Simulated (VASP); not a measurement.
# Ge in VASP: single point with PBE+D4

Aim: the single point of Ge with PBE+D4.

Everything below comes from runs of VASP 6.6.1. Logs are shortened: lines on timing, memory, paths and dates and some standing lists are left out, and cuts for length are marked.

### Step 1. The cell of the first run

The cell holds a sheet with vacuum, 2 atoms: a = 4.030 Å, b = 4.030 Å, c = 14.680 Å, α = 90.00°, β = 90.00°, γ = 120.00°.

### Step 2. Single point, PBE+D4

The input, INCAR:

```
ALGO = Normal ; DIPOL = 0.5 0.5 0.500
EDIFF = 1E-6 ; ENCUT = 410
GGA = PE ; GGA_COMPAT = False
IDIPOL = 3 ; ISIF = 2
ISMEAR = 0 ; IVDW = 13
LASPH = True ; LCHARG = False
LDIPOL = True ; LREAL = False
LWAVE = False ; NBANDS = 21
NELM = 120 ; NELMDL = -8
PREC = Accurate ; SIGMA = 0.03
```

The input, KPOINTS:

```
k-points
0
Gamma
  12 12 1
```

The input, POSCAR:

```
Ge
1.0
    4.0300000000      0.0000000000      0.0000000000
   -2.0150000000      3.4900823773      0.0000000000
    0.0000000000      0.0000000000     14.6800000000
Ge
2
Direct
    0.3333330000      0.6666670000      0.4768392371
    0.6666670000      0.3333330000      0.5231607629
```

Potentials or basis: VASP PAW PBE potentials, release 64 (Ge_d).

The run is started by

```console
$ cat potpaw_PBE.64/Ge_d/POTCAR > POTCAR
$ mpirun -np 1 vasp_std > vasp.out
```

OUTCAR:

```text
EDIFF = 1E-6
   ENCUT = 410
   GGA = PE
   ISIF = 2
   ISMEAR = 0
   IVDW = 13
   LASPH = True
   LREAL = False
   NELM = 120
   NELMDL = -8
   PREC = Accurate

 ion  position               nearest neighbor table
   1  0.333  0.667  0.477-   2 2.42   2 2.42   2 2.42
   2  0.667  0.333  0.523-   1 2.42   1 2.42   1 2.42

  LATTYP: Found a hexagonal cell.
 ALAT       =     4.0300000000
 C/A-ratio  =     3.6426799007

  Lattice vectors:

 A1 = (   4.0300000000,   0.0000000000,   0.0000000000)
 A2 = (  -2.0150000000,   3.4900823773,   0.0000000000)
 A3 = (   0.0000000000,   0.0000000000,  14.6800000000)

Analysis of symmetry for initial positions (statically):
=====================================================================
 Subroutine PRICEL returns:
 Original cell was already a primitive cell.

 Routine SETGRP: Setting up the symmetry group for a
 hexagonal supercell.

 Subroutine GETGRP returns: Found 12 space group operations
 (whereof 12 operations were pure point group operations)
 out of a pool of 24 trial point group operations.

The static configuration has the point symmetry D_3d.

Analysis of symmetry for dynamics (positions and initial velocities):
=====================================================================
 Subroutine PRICEL returns:
 Original cell was already a primitive cell.

 Routine SETGRP: Setting up the symmetry group for a
 hexagonal supercell.

 Subroutine GETGRP returns: Found 12 space group operations
 (whereof 12 operations were pure point group operations)
 out of a pool of 24 trial point group operations.

The dynamic configuration has the point symmetry D_3d.

 Subroutine INISYM returns: Found 12 space group operations
 (whereof 12 operations are pure point group operations),
 and found     1 'primitive' translations

----------------------------------------------------------------------------------------

                                     Primitive cell

  volume of cell :     206.4747

  direct lattice vectors                    reciprocal lattice vectors
     4.030000000  0.000000000  0.000000000     0.248138958  0.143263094  0.000000000
    -2.015000000  3.490082377  0.000000000     0.000000000  0.286526188  0.000000000
     0.000000000  0.000000000 14.680000000     0.000000000  0.000000000  0.068119891

  length of vectors
[... 77 lines left out ...]
   LREAL  =      F    real-space projection
   EDIFFG = 0.1E-04   stopping-criterion for IOM
   NSW    =      0    number of steps for IOM
   IBRION =     -1    ionic relax: 0-MD 1-quasi-New 2-CG
   NFREE  =      0    steps in history (QN), initial steepest desc. (CG)
   ISIF   =      2    stress and relaxation
   ISYM   =      2    0-nonsym 1-usesym 2-fastsym
   POTIM  = 0.5000    time-step for ionic-motion
   TEBEG  =    0.0;   TEEND  =   0.0 temperature during run
   PSTRESS=    0.0 pullay stress
   NELECT =      28.0000    total number of electrons
   NUPDOWN=      -1.0000    fix difference up-down
   EMIN   =  10.00;   EMAX   =-10.00  energy-range for DOS
   EFERMI =   0.00;   METHOD = LEGACY
   ISMEAR =     0;   SIGMA  =   0.03  broadening in eV -4-tet -1-fermi 0-gaus
   EFERMI_NEDOS =   21; number of points for ismear=-14 and -15
   IALGO  =     38    algorithm
   IMIX   =      4    mixing-type and parameters
     AMIX     =   0.40;   BMIX     =  1.00
     AMIX_MAG =   1.60;   BMIX_MAG =  1.00
  volume/ion in A,a.u.               =     103.24       696.68
  Fermi-wavevector in a.u.,A,eV,Ry     =   0.841082  1.589415  9.625030  0.707420
  Thomas-Fermi vector in A             =   1.955569
   LORBIT       =      0    0 simple, 1 ext, 2 COOP (PROOUT), +10 PAW based schemes
   GGA     = PE    functional components
   LHFCALC =     F    Hartree Fock is set to
   AEXX    =    0.0000 exact exchange contribution
   IVDW    =    13    specifies the selected vdW correction
   LEPSILON=     F    determine dielectric tensor
   LRPA    =     F    only Hartree local field effects (RPA)
 non-spin polarized calculation
 Gauss-broadening in eV      SIGMA  =   0.03
  energy-cutoff  :      410.00
  volume of cell :      206.47
 maximum number of plane-waves:      3925
 NGX is ok and might be reduce to    28

 number of electron      27.9999971 magnetization

 dipolmoment           0.000000      0.000000     -0.000000 electrons x Angstroem

 Free energy of the ion-electron system (eV)
  ---------------------------------------------------
  ext. energy  EPLUGINS =         0.00000000
  ---------------------------------------------------
  free energy    TOTEN  =        -8.07652413 eV

  energy without entropy =       -8.07605397  energy(sigma->0) =       -8.07628905

 E-fermi :  -2.4563     XC(G=0):  -3.1129

 val. band max:       -2.4562909789   @ k =   0.3333   0.3333   0.0000
 cond. band min:      -2.4562614098   @ k =   0.3333   0.3333   0.0000
 fundamental gap:      0.0000295691
 Fermi energy:        -2.4562761943

 k-point     1 :       0.0000    0.0000    0.0000
  band No.  band energies     occupation
      1     -26.9679      2.00000
      2     -26.9679      2.00000
      3     -26.9188      2.00000
      4     -26.9188      2.00000
      5     -26.9176      2.00000
      6     -26.8477      2.00000
[... 445 lines left out ...]
     20       4.4051      0.00000
     21       4.5961      0.00000

------------------------ aborting loop because EDIFF is reached ----------------------------------------

 vacuum level on the upper side and lower side of the slab       (xc-potential included)        -0.172        -0.172

  DFT-D4 for vdW energy calculation

  Edisp (eV):   -0.36014

  FORCE on cell =-STRESS in cart. coord.  units (eV):
  Direction    XX          YY          ZZ          XY          YZ          ZX
  --------------------------------------------------------------------------------------
  -------------------------------------------------------------------------------------
  Total      -0.33096    -0.33096    -0.11390     0.00000    -0.00000    -0.00000
  in kB      -2.56812    -2.56812    -0.88380     0.00000    -0.00000    -0.00000
  external pressure =       -2.01 kB  Pullay stress =        0.00 kB

 VOLUME and BASIS-vectors are now :
 -----------------------------------------------------------------------------
  energy-cutoff  :      410.00
  volume of cell :      206.47
      direct lattice vectors                 reciprocal lattice vectors
     4.030000000  0.000000000  0.000000000     0.248138958  0.143263094  0.000000000
    -2.015000000  3.490082377  0.000000000     0.000000000  0.286526188  0.000000000
     0.000000000  0.000000000 14.680000000     0.000000000  0.000000000  0.068119891

 POSITION                                       TOTAL-FORCE (eV/Angst)
 -----------------------------------------------------------------------------------
     -0.00000      2.32672      7.00000        -0.000000      0.000000      0.000694
      2.01500      1.16336      7.68000         0.000000     -0.000000     -0.000694
 -----------------------------------------------------------------------------------
    total drift:                                0.000000      0.000000      0.000000

  FREE ENERGIE OF THE ION-ELECTRON SYSTEM (eV)
  ---------------------------------------------------
  free  energy   TOTEN  =        -8.4366596057 eV

  energy  without entropy=       -8.4361894478  energy(sigma->0) =       -8.43642453

 vacuum level on the upper side and lower side of the slab         1.905         1.905
```

OSZICAR:

```text
N       E                     dE             d eps       ncg     rms          rms(c)
DAV:   1     0.172184552726E+03    0.17218E+03   -0.13587E+04   921   0.157E+03
DAV:   2     0.163848096726E+02   -0.15580E+03   -0.15174E+03   862   0.369E+02
DAV:   3    -0.711623026333E+01   -0.23501E+02   -0.23422E+02  1046   0.130E+02
DAV:   4    -0.817905158904E+01   -0.10628E+01   -0.10623E+01   925   0.320E+01
[... 12 lines left out ...]
DAV:  17    -0.807639936540E+01   -0.44837E-03   -0.37966E-05   691   0.268E-02    0.208E-03
DAV:  18    -0.807649268427E+01   -0.93319E-04   -0.11290E-05   702   0.211E-02    0.104E-03
DAV:  19    -0.807651728690E+01   -0.24603E-04   -0.13111E-06   704   0.490E-03    0.853E-04
DAV:  20    -0.807652360968E+01   -0.63228E-05   -0.46614E-07   694   0.254E-03    0.209E-04
DAV:  21    -0.807652412821E+01   -0.51853E-06   -0.15226E-08   684   0.113E-03
   1 F= -.84366596E+01 E0= -.84364245E+01  d E =-.470158E-03
```

Wall time 78 s (1 thread of Intel Xeon 8481C, shared host); peak memory 0.26 GiB.

What came out:

```yaml
Free_energy: -8.4367 eV
Band_gap_on_the_k_mesh: zero (filled and empty bands touch)
Dispersion_energy_per_atom: -0.180 eV
```
